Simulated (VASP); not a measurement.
A run of VASP 6.6.1:

INCAR

```
PREC = Accurate
ENCUT = 520
EDIFF = 1E-6
ISMEAR = 0
SIGMA = 0.1
LREAL = False
LASPH = True
NELM = 100
ALGO = Normal
ISIF = 2
LWAVE = False
LCHARG = False
GGA = PE
NBANDS = 34
```

File KPOINTS:

```
regular mesh
0
Gamma
  8 8 4
```

Contents of POSCAR:

```
ZnTe3P2Pt
1.0
    4.0231892868      0.0000000000      0.0000000000
    0.0000000000      4.0231892868      0.0000000000
    0.0000000000      0.0000000000     10.3138351440
Zn Te P Pt
1 3 2 1
Direct
    0.5000000000      0.5000000000      0.0000000000
    0.0000000000      0.0000000000      0.2422323396
    0.0000000000      0.0000000000      0.7577676604
    0.5000000000      0.5000000000      0.5000000000
    0.5000000000      0.5000000000      0.7739921293
    0.5000000000      0.5000000000      0.2260078707
    0.0000000000      0.0000000000      0.5000000000
```

Potentials or basis: VASP PAW PBE potentials, release 64 (Zn, Te, P, Pt).

The run is started by

```sh
$ cat potpaw_PBE.64/Zn/POTCAR potpaw_PBE.64/Te/POTCAR potpaw_PBE.64/P/POTCAR potpaw_PBE.64/Pt/POTCAR > POTCAR
$ mpirun -np 1 vasp_std > vasp.out
```

Hardware: 1 thread of Intel(R) Xeon(R) Platinum 8259CL CPU @ 2.50GHz (Skylake/Cascade Lake) (shared host).

Task: Estimate the wall time of this run.

Result: Run time: 4.2 min on 1 thread of Intel(R) Xeon(R) Platinum 8259CL CPU @ 2.50GHz (Skylake/Cascade Lake), on a shared host, peak memory 0.42 GiB. Counts: scf iterations 15, k points 45.
